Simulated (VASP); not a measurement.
# EuO (rocksalt type) (Fm-3m) in VASP: a series of runs

The runs below take EuO (rocksalt type) through electric field gradients, with PBE.

All numbers are computed with VASP 6.6.1; they aren't measurements. Logs are shortened: lines on timing, memory, paths and dates and some standing lists are left out, and cuts for length are marked.

## 1. The cell of the first run

Symmetry: Fm-3m, No. 225, cubic system. The conventional cell has a = 4.975 Å, b = 4.975 Å, c = 4.975 Å, α = 90.00°, β = 90.00°, γ = 90.00°. Eu (site symmetry m-3m) has 6 O at 2.49 Å within 3.3 Å. Within 3.3 Å of O (site symmetry m-3m) lie 6 Eu at 2.49 Å.

## 2. Electric field gradients, PBE, collinear spin, ferromagnetic start (15.39 Å³/atom)

Contents of INCAR:

```
SYSTEM = EuO
  ALGO = Normal
  EDIFF = 1E-8
  ENCUT = 520
  GGA = PE
  GGA_COMPAT = .FALSE.
  ISIF = 2
  ISMEAR = -1
  ISPIN = 2
  LASPH = .TRUE.
  LCHARG = .FALSE.
  LEFG = .TRUE.
  LMAXMIX = 6
  LORBIT = 11
  LREAL = .FALSE.
  LWAVE = .FALSE.
  MAGMOM = 7 0
  NBANDS = 22
  NELM = 200
  PREC = Accurate
  SIGMA = 0.05
```

Contents of KPOINTS:

```
k-points
0
G
  14 14 14
  0 0 0
```

Contents of POSCAR:

```
EuO
1.0
    0.0000000000      2.4874866588      2.4874866588
    2.4874866588      0.0000000000      2.4874866588
    2.4874866588      2.4874866588      0.0000000000
Eu O
1 1
Direct
    0.0000000000      0.0000000000      0.0000000000
    0.5000000000      0.5000000000      0.5000000000
```

Potentials or basis: VASP PAW PBE potentials, release 64 (Eu, O).

Command:

```
> cat potpaw_PBE.64/Eu/POTCAR potpaw_PBE.64/O/POTCAR > POTCAR
> mpirun -np 1 vasp_std > vasp.out
```

OUTCAR:

```text
SYSTEM = EuO
   EDIFF = 1E-8
   ENCUT = 520
   GGA = PE
   ISIF = 2
   ISMEAR = -1
   ISPIN = 2
   LASPH = .TRUE.
   LORBIT = 11
   LREAL = .FALSE.
   NELM = 200
   PREC = Accurate

 ion  position               nearest neighbor table
   1  0.000  0.000  0.000-   2 2.49   2 2.49   2 2.49   2 2.49   2 2.49   2 2.49
   2  0.500  0.500  0.500-   1 2.49   1 2.49   1 2.49   1 2.49   1 2.49   1 2.49

  LATTYP: Found a face centered cubic cell.
 ALAT       =     4.9749733176

  Lattice vectors:

 A1 = (   0.0000000000,   2.4874866588,   2.4874866588)
 A2 = (   2.4874866588,   0.0000000000,   2.4874866588)
 A3 = (   2.4874866588,   2.4874866588,   0.0000000000)

Analysis of symmetry for initial positions (statically):
=====================================================================
 Subroutine PRICEL returns:
 Original cell was already a primitive cell.

 Routine SETGRP: Setting up the symmetry group for a
 face centered cubic supercell.

 Subroutine GETGRP returns: Found 48 space group operations
 (whereof 48 operations were pure point group operations)
 out of a pool of 48 trial point group operations.

The static configuration has the point symmetry O_h .

Analysis of symmetry for dynamics (positions and initial velocities):
=====================================================================
 Subroutine PRICEL returns:
 Original cell was already a primitive cell.

 Routine SETGRP: Setting up the symmetry group for a
 face centered cubic supercell.

 Subroutine GETGRP returns: Found 48 space group operations
 (whereof 48 operations were pure point group operations)
 out of a pool of 48 trial point group operations.

The dynamic configuration has the point symmetry O_h .

Analysis of structural, dynamic, and magnetic symmetry:
=====================================================================
 Subroutine PRICEL returns:
 Original cell was already a primitive cell.

 Routine SETGRP: Setting up the symmetry group for a
 face centered cubic supercell.

 Subroutine GETGRP returns: Found 48 space group operations
 (whereof 48 operations were pure point group operations)
 out of a pool of 48 trial point group operations.

The overall configuration has the point symmetry O_h .

 Subroutine INISYM returns: Found 48 space group operations
 (whereof 48 operations are pure point group operations),
 and found     1 'primitive' translations

----------------------------------------------------------------------------------------

                                     Primitive cell

  volume of cell :      30.7831

  direct lattice vectors                    reciprocal lattice vectors
     0.000000000  2.487486659  2.487486659    -0.201006103  0.201006103  0.201006103
     2.487486659  0.000000000  2.487486659     0.201006103 -0.201006103  0.201006103
     2.487486659  2.487486659  0.000000000     0.201006103  0.201006103 -0.201006103

  length of vectors
     3.517837369  3.517837369  3.517837369     0.348152783  0.348152783  0.348152783

  position of ions in fractional coordinates (direct lattice)
     0.000000000  0.000000000  0.000000000
     0.500000000  0.500000000  0.500000000

  ion indices of the primitive-cell ions
   primitive index   ion index
                 1           1
                 2           2

----------------------------------------------------------------------------------------

 KPOINTS: k-points

Automatic generation of k-mesh.
 Grid dimensions read from file:
 generate k-points for:   14   14   14

 Generating k-lattice:

  Cartesian coordinates                     Fractional coordinates (reciprocal lattice)
    -0.014357579  0.014357579  0.014357579     0.071428571  0.000000000  0.000000000
     0.014357579 -0.014357579  0.014357579     0.000000000  0.071428571  0.000000000
     0.014357579  0.014357579 -0.014357579     0.000000000  0.000000000  0.071428571

  Length of vectors
     0.024868056  0.024868056  0.024868056

[... 59 lines left out ...]
   ISIF   =      2    stress and relaxation
   ISYM   =      2    0-nonsym 1-usesym 2-fastsym
   POTIM  = 0.5000    time-step for ionic-motion
   TEBEG  =    0.0;   TEEND  =   0.0 temperature during run
   PSTRESS=    0.0 pullay stress
   NELECT =      23.0000    total number of electrons
   NUPDOWN=      -1.0000    fix difference up-down
   EMIN   =  10.00;   EMAX   =-10.00  energy-range for DOS
   EFERMI =   0.00;   METHOD = LEGACY
   ISMEAR =    -1;   SIGMA  =   0.05  broadening in eV -4-tet -1-fermi 0-gaus
   EFERMI_NEDOS =   21; number of points for ismear=-14 and -15
   IALGO  =     38    algorithm
   IMIX   =      4    mixing-type and parameters
     AMIX     =   0.40;   BMIX     =  1.00
     AMIX_MAG =   1.60;   BMIX_MAG =  1.00
  volume/ion in A,a.u.               =      15.39       103.87
  Fermi-wavevector in a.u.,A,eV,Ry     =   1.485525  2.807236 30.025134  2.206785
  Thomas-Fermi vector in A             =   2.598926
   LORBIT       =     11    0 simple, 1 ext, 2 COOP (PROOUT), +10 PAW based schemes
   GGA     = PE    functional components
   LHFCALC =     F    Hartree Fock is set to
   AEXX    =    0.0000 exact exchange contribution
   IVDW    =     0    specifies the selected vdW correction
   LEPSILON=     F    determine dielectric tensor
   LRPA    =     F    only Hartree local field effects (RPA)
 spin polarized calculation
  energy-cutoff  :      520.00
  volume of cell :       30.78
 maximum number of plane-waves:       869
 NGX is ok and might be reduce to    28
   NGX = 13   NGY = 13   NGZ = 13

 number of electron      23.0000007 magnetization       6.9175857

 Free energy of the ion-electron system (eV)
  ---------------------------------------------------
  ext. energy  EPLUGINS =         0.00000000
  ---------------------------------------------------
  free energy    TOTEN  =       -22.01778794 eV

  energy without entropy =      -22.00536034  energy(sigma->0) =      -22.01157414

 E-fermi :   5.3812     XC(G=0): -11.4216

 val. band max:        5.3810003517   @ k =   0.4286   0.3571   0.0000
 cond. band min:       5.3875439931   @ k =  -0.4286   0.4286   0.0000
 fundamental gap:      0.0065436414
 Fermi energy:         5.3812486434

 spin component 1

 k-point     1 :       0.0000    0.0000    0.0000
  band No.  band energies     occupation
      1     -36.1529      1.00000
      2     -14.4130      1.00000
      3     -14.4130      1.00000
      4     -14.4130      1.00000
      5     -13.7561      1.00000
      6       1.1910      1.00000
[... 589 lines left out ...]
     21      12.0618      0.00000
     22      18.4972      0.00000

 [... further k-points ...]

 spin component 2

 k-point     1 :       0.0000    0.0000    0.0000
  band No.  band energies     occupation
      1     -33.1426      1.00000
      2     -13.8083      1.00000
      3     -12.1303      1.00000
      4     -12.1303      1.00000
      5     -12.1303      1.00000
      6       1.3073      1.00000
[... 589 lines left out ...]
     21      13.1378      0.00000
     22      20.1866      0.00000

 [... further k-points ...]

------------------------ aborting loop because EDIFF is reached ----------------------------------------

  FORCE on cell =-STRESS in cart. coord.  units (eV):
  Direction    XX          YY          ZZ          XY          YZ          ZX
  --------------------------------------------------------------------------------------
  -------------------------------------------------------------------------------------
  Total        1.0381746      1.0381746      1.0381746     -0.0000000      0.0000000      0.0000000
  in kB       54.0341955     54.0341955     54.0341955     -0.0000000      0.0000000      0.0000000
  external PRESSURE =      54.0341955 kB  Pullay stress =       0.0000000 kB

 VOLUME and BASIS-vectors are now :
 -----------------------------------------------------------------------------
  energy-cutoff  :      520.00
  volume of cell :       30.78
      direct lattice vectors                 reciprocal lattice vectors
     0.000000000  2.487486659  2.487486659    -0.201006103  0.201006103  0.201006103
     2.487486659  0.000000000  2.487486659     0.201006103 -0.201006103  0.201006103
     2.487486659  2.487486659  0.000000000     0.201006103  0.201006103 -0.201006103

 POSITION                                       TOTAL-FORCE (eV/Angst)
 -----------------------------------------------------------------------------------
      0.00000      0.00000      0.00000         0.000000      0.000000      0.000000
      2.48749      2.48749      2.48749        -0.000000     -0.000000     -0.000000
 -----------------------------------------------------------------------------------
    total drift:                                0.000000      0.000000      0.000000

  FREE ENERGIE OF THE ION-ELECTRON SYSTEM (eV)
  ---------------------------------------------------
  free  energy   TOTEN  =       -22.0177879366 eV

  energy  without entropy=      -22.0053603385  energy(sigma->0) =      -22.01157414

 Electric field gradients (V/A^2)
---------------------------------------------------------------------
 ion       V_xx      V_yy      V_zz      V_xy      V_xz      V_yz
---------------------------------------------------------------------
   1       0.000     0.000    -0.000     0.001     0.001     0.001
   2       0.000     0.000     0.000    -0.002    -0.002    -0.002
---------------------------------------------------------------------

 Electric field gradients after diagonalization (V/A^2)
 (convention: |V_zz| > |V_xx| > |V_yy|)
----------------------------------------------------------------------
 ion       V_xx      V_yy      V_zz     asymmetry (V_yy - V_xx)/ V_zz
----------------------------------------------------------------------
   1      -0.001    -0.001     0.002       0.000
   2       0.002     0.002    -0.005       0.000
----------------------------------------------------------------------

           NMR quadrupolar parameters

 Cq : quadrupolar parameter    Cq=e*Q*V_zz/h
 eta: asymmetry parameters     (V_yy - V_xx)/ V_zz
 Q  : nuclear electric quadrupole moment in mb (millibarn)
----------------------------------------------------------------------
 ion       Cq(MHz)       eta       Q (mb)
----------------------------------------------------------------------
   1       0.000       0.000       1.000
   2      -0.000       0.000       1.000
----------------------------------------------------------------------

 total charge

# of ion       s       p       d       f       tot
--------------------------------------------------
    1        2.035   5.775   0.473   6.580  14.863
    2        1.558   3.429   0.000   0.000   4.987
--------------------------------------------------
tot          3.593   9.204   0.473   6.580  19.850

 magnetization (x)

# of ion       s       p       d       f       tot
--------------------------------------------------
    1       -0.012  -0.103   0.157   6.512   6.554
    2       -0.005  -0.091   0.000   0.000  -0.096
--------------------------------------------------
tot         -0.017  -0.194   0.157   6.512   6.458
```

It took 3.8 min on 1 thread of Oxide Virtual Turin-like, shared host; peak memory 0.24 GiB.

Results:

- Free energy: -22.0178 eV
- Pressure: 5.4 GPa
- Net moment: 6.92 μB per cell
- Site moments: Eu +6.55; O -0.10 μB
- Largest electric field gradient by atom: under 0.05 V/Å² on every atom
- Valence electrons inside the program's atomic spheres: Eu 14.86; O 4.99

Caveat: the cell stands under pressure; spin-orbit coupling is left out, which moves the levels of the heavy elements; a cell with one magnetic atom can't hold antiferromagnetic order, which such compounds often take; semilocal functionals describe open f shells poorly, which spoils levels, moments and volumes. The state reached can hang on the start; a lower one may exist.

## 3. Electric field gradients, PBE, collinear spin, ferromagnetic start (15.39 Å³/atom)

Contents of INCAR:

```
ALGO = Normal ; EDIFF = 1E-8
ENCUT = 520 ; GGA = PE
GGA_COMPAT = F ; ISIF = 2
ISMEAR = -1 ; ISPIN = 2
LASPH = T ; LCHARG = F
LEFG = T ; LMAXMIX = 6
LORBIT = 11 ; LREAL = F
LWAVE = F ; MAGMOM = 7 0
NBANDS = 22 ; NELM = 200
PREC = Accurate ; SIGMA = 0.05
```

Contents of KPOINTS:

```
k-points
0
Gamma
  14 14 14
```

POSCAR is that of step 2.

Potentials or basis: VASP PAW PBE potentials, release 64 (Eu, O).

Command:

```
> cat potpaw_PBE.64/Eu/POTCAR potpaw_PBE.64/O/POTCAR > POTCAR
> mpirun -np 1 vasp_std > vasp.out
```

OUTCAR:

```text
EDIFF = 1E-8
   ENCUT = 520
   GGA = PE
   ISIF = 2
   ISMEAR = -1
   ISPIN = 2
   LASPH = T
   LORBIT = 11
   LREAL = F
   NELM = 200
   PREC = Accurate

 ion  position               nearest neighbor table
   1  0.000  0.000  0.000-   2 2.49   2 2.49   2 2.49   2 2.49   2 2.49   2 2.49
   2  0.500  0.500  0.500-   1 2.49   1 2.49   1 2.49   1 2.49   1 2.49   1 2.49

  LATTYP: Found a face centered cubic cell.
 ALAT       =     4.9749733176

  Lattice vectors:

 A1 = (   0.0000000000,   2.4874866588,   2.4874866588)
 A2 = (   2.4874866588,   0.0000000000,   2.4874866588)
 A3 = (   2.4874866588,   2.4874866588,   0.0000000000)

Analysis of symmetry for initial positions (statically):
=====================================================================
 Subroutine PRICEL returns:
 Original cell was already a primitive cell.

 Routine SETGRP: Setting up the symmetry group for a
[... 1421 lines left out ...]
    total drift:                                0.000000      0.000000      0.000000

  FREE ENERGIE OF THE ION-ELECTRON SYSTEM (eV)
  ---------------------------------------------------
  free  energy   TOTEN  =       -22.0177879366 eV

  energy  without entropy=      -22.0053603385  energy(sigma->0) =      -22.01157414

 Electric field gradients (V/A^2)
---------------------------------------------------------------------
 ion       V_xx      V_yy      V_zz      V_xy      V_xz      V_yz
---------------------------------------------------------------------
   1       0.000     0.000    -0.000     0.001     0.001     0.001
   2       0.000     0.000     0.000    -0.002    -0.002    -0.002
---------------------------------------------------------------------

 Electric field gradients after diagonalization (V/A^2)
 (convention: |V_zz| > |V_xx| > |V_yy|)
----------------------------------------------------------------------
 ion       V_xx      V_yy      V_zz     asymmetry (V_yy - V_xx)/ V_zz
----------------------------------------------------------------------
   1      -0.001    -0.001     0.002       0.000
   2       0.002     0.002    -0.005       0.000
----------------------------------------------------------------------

           NMR quadrupolar parameters

 Cq : quadrupolar parameter    Cq=e*Q*V_zz/h
 eta: asymmetry parameters     (V_yy - V_xx)/ V_zz
 Q  : nuclear electric quadrupole moment in mb (millibarn)
----------------------------------------------------------------------
 ion       Cq(MHz)       eta       Q (mb)
----------------------------------------------------------------------
   1       0.000       0.000       1.000
   2      -0.000       0.000       1.000
----------------------------------------------------------------------

 total charge

# of ion       s       p       d       f       tot
--------------------------------------------------
    1        2.035   5.775   0.473   6.580  14.863
    2        1.558   3.429   0.000   0.000   4.987
--------------------------------------------------
tot          3.593   9.204   0.473   6.580  19.850

 magnetization (x)

# of ion       s       p       d       f       tot
--------------------------------------------------
    1       -0.012  -0.103   0.157   6.512   6.554
    2       -0.005  -0.091   0.000   0.000  -0.096
--------------------------------------------------
tot         -0.017  -0.194   0.157   6.512   6.458
```

OSZICAR:

```text
N       E                     dE             d eps       ncg     rms          rms(c)
DAV:   1     0.142296416681E+03    0.14230E+03   -0.89645E+03 12618   0.501E+03
DAV:   2    -0.231980383849E+01   -0.14462E+03   -0.12508E+03 12302   0.409E+02
DAV:   3    -0.186935002583E+02   -0.16374E+02   -0.15909E+02 12700   0.113E+02
DAV:   4    -0.209810057759E+02   -0.22875E+01   -0.22553E+01 17356   0.263E+01
DAV:   5    -0.210410436778E+02   -0.60038E-01   -0.59964E-01 13838   0.613E+00    0.324E+01
DAV:   6    -0.232562231244E+02   -0.22152E+01   -0.14856E+01 13664   0.729E+01    0.314E+01
DAV:   7    -0.219662887811E+02    0.12899E+01   -0.44960E+00 14340   0.637E+01    0.209E+01
DAV:   8    -0.220262405312E+02   -0.59952E-01   -0.35146E-01 15084   0.481E+00    0.112E+01
DAV:   9    -0.220186025101E+02    0.76380E-02   -0.56726E-02 15924   0.348E+00    0.464E+00
DAV:  10    -0.220235727020E+02   -0.49702E-02   -0.45545E-02 15214   0.396E+00    0.173E+00
DAV:  11    -0.220175539720E+02    0.60187E-02   -0.15226E-02 13214   0.224E+00    0.642E-01
DAV:  12    -0.220177824032E+02   -0.22843E-03   -0.10254E-03 15676   0.385E-01    0.353E-01
DAV:  13    -0.220178033387E+02   -0.20935E-04   -0.29289E-04 15728   0.285E-01    0.943E-02
DAV:  14    -0.220177919184E+02    0.11420E-04   -0.29802E-05 15772   0.818E-02    0.563E-02
DAV:  15    -0.220177887259E+02    0.31925E-05   -0.10427E-05 14088   0.576E-02    0.249E-02
DAV:  16    -0.220177881011E+02    0.62476E-06   -0.11142E-06 13894   0.999E-03    0.133E-02
DAV:  17    -0.220177879464E+02    0.15469E-06   -0.46542E-07 15660   0.927E-03    0.786E-03
DAV:  18    -0.220177879366E+02    0.98175E-08   -0.18276E-08 10930   0.103E-03
   1 F= -.22017788E+02 E0= -.22011574E+02  d E =-.124276E-01  mag=     6.9175
```

stdout:

```text
POSCAR found type information on POSCAR EuO
 POSCAR found :  2 types and       2 ions
 scaLAPACK will be used
 LDA part: xc-table for (Slater+PW92), standard interpolation
 POSCAR, INCAR and KPOINTS ok, starting setup
 FFT: planning ... GRIDC
 FFT: planning ... GRID_SOFT
 FFT: planning ... GRID
 WAVECAR not read
 entering main loop
ion   1

ion   2
```

Run time: 4.4 min. Hardware: 1 thread of Oxide Virtual Turin-like, shared host; peak memory 0.24 GiB.

What came out:

| Property | Result |
| --- | --- |
| Free energy | -22.0178 eV |
| Pressure | 5.4 GPa |
| Net moment | 6.92 μB per cell |
| Site moments | Eu +6.55; O -0.10 μB |
| Largest electric field gradient by atom | under 0.05 V/Å² on every atom |
| Valence electrons inside the program's atomic spheres | Eu 14.86; O 4.99 |

Caveat: the cell stands under pressure; spin-orbit coupling is left out, which moves the levels of the heavy elements; a cell with one magnetic atom can't hold antiferromagnetic order, which such compounds often take; semilocal functionals describe open f shells poorly, which spoils levels, moments and volumes.
